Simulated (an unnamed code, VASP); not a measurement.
## One calculation of ScAl3F, two programs

File INCAR:

```
PREC = Accurate ; ENCUT = 600
EDIFF = 1E-6 ; ISMEAR = 0
SIGMA = 0.1 ; LREAL = F
LASPH = T ; NELM = 60
ALGO = Normal ; ISIF = 3
LWAVE = F ; LCHARG = F
GGA = PE ; IBRION = 2
NSW = 90 ; EDIFFG = -0.04
```

KPOINTS

```
regular mesh
0
Gamma
  4 4 4
```

Contents of POSCAR:

```
ScAl3F
1.0
    5.0327308800      0.0000000000      0.0000000000
    0.0000000000      5.0327308800      0.0000000000
    0.0000000000      0.0000000000      6.8607049600
Sc Al F
2 6 2
Direct
    0.0000000000      0.0000000000      0.0000000000
    0.0000000000      0.0000000000      0.5000000000
    0.3589672000      0.3589672000      0.5000000000
    0.6410328000      0.6410328000      0.5000000000
    0.6410328000      0.3589672000      0.0000000000
    0.3589672000      0.6410328000      0.0000000000
    0.5000000000      0.5000000000      0.2500000000
    0.5000000000      0.5000000000      0.7500000000
    0.0000000000      0.0000000000      0.2500000000
    0.0000000000      0.0000000000      0.7500000000
```

Input for the unnamed code:

```yaml
crystal:
  lattice:
    - [5.03273088, 0.0, 0.0]
    - [0.0, 5.03273088, 0.0]
    - [0.0, 0.0, 6.86070496]
  atoms:
    - { symbol: Sc, position: [0.0, 0.0, 0.0] }
    - { symbol: Sc, position: [0.0, 0.0, 0.5] }
    - { symbol: Al, position: [0.3589672, 0.3589672, 0.5] }
    - { symbol: Al, position: [0.6410328, 0.6410328, 0.5] }
    - { symbol: Al, position: [0.6410328, 0.3589672, 0.0] }
    - { symbol: Al, position: [0.3589672, 0.6410328, 0.0] }
    - { symbol: Al, position: [0.5, 0.5, 0.25] }
    - { symbol: Al, position: [0.5, 0.5, 0.75] }
    - { symbol: F, position: [0.0, 0.0, 0.25] }
    - { symbol: F, position: [0.0, 0.0, 0.75] }
basis:
  ecutwfc: 420
kpoints:
  mp_grid: { grid: [4, 4, 4] }
hamiltonian:
  xc: pbe
scf:
  occupations: { method: gaussian, width: 0.1 }
  lower_state_search: "off"
output:
  forces: true
  stress: true
  eigenvalues: true
relax:
  adjacent_minimum: "off"
  f_tol: 0.04
  max_steps: 70
  cell: { stress_tol: 0.4 }
```

Alike in both runs: task relaxation of cell and atoms; functional PBE; k mesh 4 × 4 × 4; occupations gaussian, width 0.1 eV; no spin polarisation.

|  | VASP | unnamed code |
| --- | --- | --- |
| version | VASP 6.6.1 | unnamed code |
| potentials or method | VASP PAW PBE potentials, release 64 (Sc_sv, Al, F), cutoff 600 eV | scalar-relativistic, plane waves, PAW |
| valence electrons in the cell | 54 | 54 |

```csv
,VASP,unnamed code,unnamed code less VASP
"gap on the k mesh at the Fermi level, each at its own relaxed structure (eV)",none,none,-
relaxed volume (Å³/atom),28.26,28.73,+0.467
relaxed cell length with the largest relative difference (Å),5.795,5.835,+0.0408
```

A gap of «none» marks a metal or a gap that the smearing closes.

Noted on VASP's run: the volume moved by over 15 %.

Cost of the runs:

|  | unnamed code | VASP |
| --- | --- | --- |
| wall time | 149 s | not given |
| run on | 1 thread | 1 core |
| processor | Intel Xeon at 2.7 GHz | Intel Xeon Platinum 8259CL (Skylake/Cascade Lake) |
| launch command | `dft run input.yaml --threads 1 --pin off --max-ram 2560MiB --backend cpu --events-out ev --progress --plain --runs-dir out` | `mpirun -np 1 vasp_std > vasp.out` |

Each run was timed once on a shared host, so it is rough. The unnamed code's time covers its whole relaxation, of 12 steps. The unnamed code was a development build. These times show the scale of the cost.
